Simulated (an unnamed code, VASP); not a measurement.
## Zr3Se4: VASP beside the unnamed code

The input INCAR:

```
SYSTEM = Zr3Se4
PREC = Accurate
ENCUT = 520
EDIFF = 1E-6
ISMEAR = 0
SIGMA = 0.1
LREAL = .False.
LASPH = .True.
NELM = 80
ALGO = Normal
ISIF = 2
LWAVE = .False.
LCHARG = .False.
GGA = CA
NBANDS = 39
```

The input KPOINTS:

```
Automatic mesh
0
Gamma
  10 6 6
  0 0 0
```

File POSCAR:

```
Zr3Se4
1.0
    3.7655034462      0.0000000000      0.0000000000
    0.0000000000      3.8638516664      5.4756597694
    0.0000000000     -3.8638516664      5.4756597694
Zr Se
3 4
Direct
    0.5000000000      0.5410187369      0.0030883027
    0.0000000000      0.9715423167      0.9715423167
    0.5000000000      0.0030883027      0.5410187369
    0.0000000000      0.7188689926      0.7188689926
    0.5000000000      0.2619928099      0.7621596528
    0.0000000000      0.2415686265      0.2415686265
    0.5000000000      0.7621596528      0.2619928099
```

Input for the unnamed code:

```yaml
crystal:
  lattice:
    - [3.7655034462, 0.0, 0.0]
    - [0.0, 3.8638516664, 5.4756597694]
    - [0.0, -3.8638516664, 5.4756597694]
  atoms:
    - { symbol: Zr, position: [0.5, 0.5410187369, 0.0030883027] }
    - { symbol: Zr, position: [0.0, 0.9715423167, 0.9715423167] }
    - { symbol: Zr, position: [0.5, 0.0030883027, 0.5410187369] }
    - { symbol: Se, position: [0.0, 0.7188689926, 0.7188689926] }
    - { symbol: Se, position: [0.5, 0.2619928099, 0.7621596528] }
    - { symbol: Se, position: [0.0, 0.2415686265, 0.2415686265] }
    - { symbol: Se, position: [0.5, 0.7621596528, 0.2619928099] }
basis:
  ecutwfc: 420
kpoints:
  mp_grid: { grid: [10, 6, 6] }
  band_path:
    path:
      - [[0.0, 0.0, 0.0], [0.0, 0.5, 0.5], [0.0, 0.62551759, 0.37448241]]
      - [[0.0, 0.37448241, -0.37448241], [0.0, 0.0, 0.0], [0.5, 0.0, 0.0], [0.5, 0.37448241, -0.37448241]]
      - [[0.5, 0.62551759, 0.37448241], [0.5, 0.5, 0.5], [0.0, 0.5, 0.5]]
      - [[0.0, 0.0, 0.0], [0.0, 0.5, 0.0], [0.5, 0.5, 0.0], [0.5, 0.0, 0.0], [0.5, 0.5, 0.5]]
    npoints: 14
hamiltonian:
  xc: lda
scf:
  occupations: { method: gaussian, width: 0.1 }
  n_extra_bands: 17
output:
  forces: true
  stress: true
  eigenvalues: true
  populations: true
  dos: { projected: true, de: 0.02, nscf_kmesh: { grid: [12, 8, 8] } }
  bader: true
  write_density: true
  write_potential: true
  elf: true
  volumetric_format: npy
```

Alike in both runs: task single point; functional LDA; k mesh 10 × 6 × 6; occupations gaussian, width 0.1 eV; no spin polarisation.

|  | VASP | unnamed code |
| --- | --- | --- |
| version | VASP 6.6.1 | unnamed code |
| potentials or method | VASP PAW LDA potentials, release 64 (Zr_sv, Se), cutoff 520 eV | scalar-relativistic, plane waves, PAW |
| valence electrons in the cell | 60 | 100 |

|  | VASP | unnamed code | unnamed code less VASP |
| --- | --- | --- | --- |
| gap on the k mesh at the Fermi level (eV) | none | none | - |
| pressure (GPa) | -5.8 | -6.0 | -0.25 |
| traceless stress, the component that is largest in VASP (GPa) | -0.05 | -0.05 | +0.001 |
| rms of the force components (eV/Å) | 0.107 | 0.116 | +0.0090 |

LDA's correlation is that of Perdew and Zunger in VASP and of Perdew and Wang (1992) in the unnamed code. Atom by atom the forces differ by 0.011 eV/Å (rms over components). A gap of «none» marks a metal or a gap that the smearing closes. VASP's potentials hold 60 valence electrons a cell and the unnamed code's 100, so a difference there can come from the potentials and not from the codes.

Time and hardware:

|  | VASP | unnamed code |
| --- | --- | --- |
| wall time | not given | 175 s |
| run on | 1 core | 1 thread |
| processor | Intel Xeon Platinum 8259CL (Skylake/Cascade Lake) | AMD EPYC 9R45 (Zen 5) |
| launch command | `mpirun -np 1 vasp_std > vasp.out` | `dft run input.yaml --threads 1 --pin off --max-ram 2560MiB --backend cpu --events-out ev --progress --plain --runs-dir out` |

Each time is that of a single run on a shared host, so it is rough. A time includes anything else that the run computed. The unnamed code was a development build. These times show the scale of the cost.
